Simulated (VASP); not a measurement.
# SiPtPb3 (Pm-3m) in VASP: a series of runs, part 2 of 2

VASP 6.6.1. Earlier steps stand in the parts before.

## (4) Relaxation of cell and atoms, PBE

This run uses another cell than the first one, of 31.44 Å³/atom.

Contents of INCAR:

```
SYSTEM = SiPtPb3
PREC = Accurate
ENCUT = 500
EDIFF = 1E-7
ISMEAR = 0
SIGMA = 0.1
LREAL = .FALSE.
LASPH = .TRUE.
NELM = 120
ALGO = Normal
ISIF = 3
LWAVE = .FALSE.
LCHARG = .FALSE.
GGA = PE
IBRION = 2
NSW = 100
EDIFFG = -0.01
GGA_COMPAT = .FALSE.
NELMIN = 4
```

Contents of KPOINTS:

```
Automatic mesh
0
G
  8 8 8
  0 0 0
```

Contents of POSCAR:

```
SiPtPb3
1.0
    5.3972142369      0.0000000000      0.0000000000
    0.0000000000      5.3972142369      0.0000000000
    0.0000000000      0.0000000000      5.3972142369
Si Pt Pb
1 1 3
Direct
    0.0000000000      0.0000000000      0.0000000000
    0.5000000000      0.5000000000      0.5000000000
    0.0000000000      0.5000000000      0.5000000000
    0.5000000000      0.0000000000      0.5000000000
    0.5000000000      0.5000000000      0.0000000000
```

Potentials or basis: VASP PAW PBE potentials, release 64 (Si, Pt, Pb_d).

The run is started by

```sh
$ cat potpaw_PBE.64/Si/POTCAR potpaw_PBE.64/Pt/POTCAR potpaw_PBE.64/Pb_d/POTCAR > POTCAR
$ mpirun -np 1 vasp_std > vasp.out
```

OUTCAR:

```text
SYSTEM = SiPtPb3
   PREC = Accurate
   ENCUT = 500
   EDIFF = 1E-7
   ISMEAR = 0
   LREAL = .FALSE.
   LASPH = .TRUE.
   NELM = 120
   ISIF = 3
   GGA = PE
   IBRION = 2
   NSW = 100
   EDIFFG = -0.01
   NELMIN = 4

 ion  position               nearest neighbor table
   1  0.000  0.000  0.000-
   2  0.500  0.500  0.500-   3 2.70   4 2.70   5 2.70   5 2.70   4 2.70   3 2.70
   3  0.000  0.500  0.500-   2 2.70   2 2.70   5 3.82   5 3.82   4 3.82   4 3.82   4 3.82   5 3.82
                             5 3.82   4 3.82
   4  0.500  0.000  0.500-   2 2.70   2 2.70   5 3.82   5 3.82   3 3.82   3 3.82   5 3.82   5 3.82
                             3 3.82   3 3.82
   5  0.500  0.500  0.000-   2 2.70   2 2.70   4 3.82   3 3.82   3 3.82   4 3.82   4 3.82   4 3.82
                             3 3.82   3 3.82

  LATTYP: Found a simple cubic cell.
 ALAT       =     5.3972142369

  Lattice vectors:

 A1 = (   5.3972142369,   0.0000000000,   0.0000000000)
 A2 = (   0.0000000000,   5.3972142369,   0.0000000000)
 A3 = (   0.0000000000,   0.0000000000,   5.3972142369)

Analysis of symmetry for initial positions (statically):
=====================================================================
 Subroutine PRICEL returns:
 Original cell was already a primitive cell.

 Routine SETGRP: Setting up the symmetry group for a
 simple cubic supercell.

 Subroutine GETGRP returns: Found 48 space group operations
 (whereof 48 operations were pure point group operations)
 out of a pool of 48 trial point group operations.

The static configuration has the point symmetry O_h .

Analysis of symmetry for dynamics (positions and initial velocities):
=====================================================================
 Subroutine PRICEL returns:
 Original cell was already a primitive cell.

 Routine SETGRP: Setting up the symmetry group for a
 simple cubic supercell.

 Subroutine GETGRP returns: Found 48 space group operations
 (whereof 48 operations were pure point group operations)
 out of a pool of 48 trial point group operations.

The dynamic configuration has the point symmetry O_h .
[... 129 lines left out ...]
   LORBIT       =      0    0 simple, 1 ext, 2 COOP (PROOUT), +10 PAW based schemes
   GGA     = PE    functional components
   LHFCALC =     F    Hartree Fock is set to
   AEXX    =    0.0000 exact exchange contribution
   IVDW    =     0    specifies the selected vdW correction
   LEPSILON=     F    determine dielectric tensor
   LRPA    =     F    only Hartree local field effects (RPA)
 conjugate gradient relaxation of ions
 non-spin polarized calculation
 Gauss-broadening in eV      SIGMA  =   0.10
  energy-cutoff  :      500.00
  volume of cell :      157.22
 maximum number of plane-waves:      4032
 NGX is ok and might be reduce to    40

--------------------------------------- Ionic step        1  -------------------------------------------

 number of electron      56.0000027 magnetization

 Free energy of the ion-electron system (eV)
  ---------------------------------------------------
  ext. energy  EPLUGINS =         0.00000000
  ---------------------------------------------------
  free energy    TOTEN  =       -19.69974256 eV

  energy without entropy =      -19.68441903  energy(sigma->0) =      -19.69208079

------------------------ aborting loop because EDIFF is reached ----------------------------------------

  FORCE on cell =-STRESS in cart. coord.  units (eV):
  Direction    XX          YY          ZZ          XY          YZ          ZX
  --------------------------------------------------------------------------------------
  -------------------------------------------------------------------------------------
  Total       -0.2296925     -0.2296925     -0.2296925      0.0000000      0.0000000     -0.0000000
  in kB       -2.3407144     -2.3407144     -2.3407144      0.0000000      0.0000000     -0.0000000
  external PRESSURE =      -2.3407144 kB  Pullay stress =       0.0000000 kB
[... 65 lines left out ...]
--------------------------------------- Ionic step        3  -------------------------------------------

 number of electron      56.0000032 magnetization

 Free energy of the ion-electron system (eV)
  ---------------------------------------------------
  ext. energy  EPLUGINS =         0.00000000
  ---------------------------------------------------
  free energy    TOTEN  =       -19.70030395 eV

  energy without entropy =      -19.68518931  energy(sigma->0) =      -19.69274663

 E-fermi :   5.2830     XC(G=0):  -9.4151

 val. band max:        5.2708840406   @ k =   0.3750   0.1250   0.1250
 cond. band min:       5.3289031623   @ k =   0.3750   0.1250   0.0000
 fundamental gap:      0.0580191217
 Fermi energy:         5.2830077622

 k-point     1 :       0.0000    0.0000    0.0000
  band No.  band energies     occupation
      1     -11.9973      2.00000
      2     -11.8983      2.00000
      3     -11.8983      2.00000
      4     -11.8983      2.00000
      5     -11.8868      2.00000
      6     -11.8868      2.00000
[... 853 lines left out ...]
     32       7.3406      0.00000
     33       8.0901      0.00000

 [... further k-points ...]
[... 5 lines left out ...]
  --------------------------------------------------------------------------------------
  -------------------------------------------------------------------------------------
  Total        0.0002893      0.0002893      0.0002893     -0.0000000     -0.0000000     -0.0000000
  in kB        0.0029626      0.0029626      0.0029626     -0.0000000     -0.0000000     -0.0000000
  external PRESSURE =       0.0029626 kB  Pullay stress =       0.0000000 kB
[... 20 lines left out ...]
  FREE ENERGIE OF THE ION-ELECTRON SYSTEM (eV)
  ---------------------------------------------------
  free  energy   TOTEN  =       -19.7003039457 eV

  energy  without entropy=      -19.6851893052  energy(sigma->0) =      -19.69274663

 reached required accuracy - stopping structural energy minimisation
```

Run time: 2.6 min. Hardware: 1 thread of Intel Xeon 6975P-C (Granite Rapids), shared host; peak memory 0.36 GiB.

Results:

* Free energy: -19.7003 eV
* Relaxed volume: 31.29 Å³/atom
* Relaxed cell: a = 5.389 Å, b = 5.389 Å, c = 5.389 Å, α = 90.00°, β = 90.00°, γ = 90.00°
* Space group after relaxing (to 0.1 Å): Pm-3m (No. 221)
* Energy gained by relaxing: 0.1 meV/atom
* Ionic steps: 3
* Pressure after relaxing: 0.0 GPa
* Band gap on the k mesh: zero (bands 28 and 29 overlap by 1.11 eV)

The path:
| step | energy change (eV) | largest force (eV/Å) | pressure (GPa) | volume (Å³) |
| --- | --- | --- | --- | --- |
| 1 | 0.0000 | 0.0000 | -0.23 | 157.22 |
| 2 | -0.0005 | 0.0000 | 0.09 | 156.18 |
| 3 | -0.0006 | 0.0000 | 0.00 | 156.46 |

Final structure:
```xyz
5
Lattice="5.3885 0.0000 0.0000 0.0000 5.3885 0.0000 0.0000 0.0000 5.3885" Properties=species:S:1:pos:R:3 pbc="T T T"
Si    0.0000    0.0000    0.0000
Pt    2.6943    2.6943    2.6943
Pb    0.0000    2.6943    2.6943
Pb    2.6943    0.0000    2.6943
Pb    2.6943    2.6943    0.0000
```

Caveat: spin-orbit coupling is left out, which moves the levels of the heavy elements.

## (5) Overview

| task | cell | k mesh | gap on the mesh (eV) | pressure (GPa) | relaxed volume (Å³/atom) |
| --- | --- | --- | --- | --- | --- |
| relaxation of cell and atoms | relaxed from a = 4.881 Å, 5 atoms | 4 × 4 × 4 | none | -0.2 | 31.67 |
| single point | a = 5.388 Å, 5 atoms | 8 × 8 × 8 | none | 0.0 | - |
| relaxation of cell and atoms | relaxed from a = 5.397 Å, 5 atoms | 8 × 8 × 8 | none | 0.0 | 31.29 |

Alike in all rows: level PBE; potentials or basis VASP PAW PBE potentials, release 64 (Si, Pt, Pb_d); no spin polarisation; cutoff (eV) 500; smearing gaussian 0.1 eV.

Caveats: spin-orbit coupling is left out, which moves the levels of the heavy elements; the volume moved by over 15 % at a fixed basis, so the end points are rough (at least some runs).

Total energies depend on the potentials used, so only differences within one code and one set of settings carry meaning.

The gap in the log of VASP goes by the Fermi energy; the results here count the filled bands.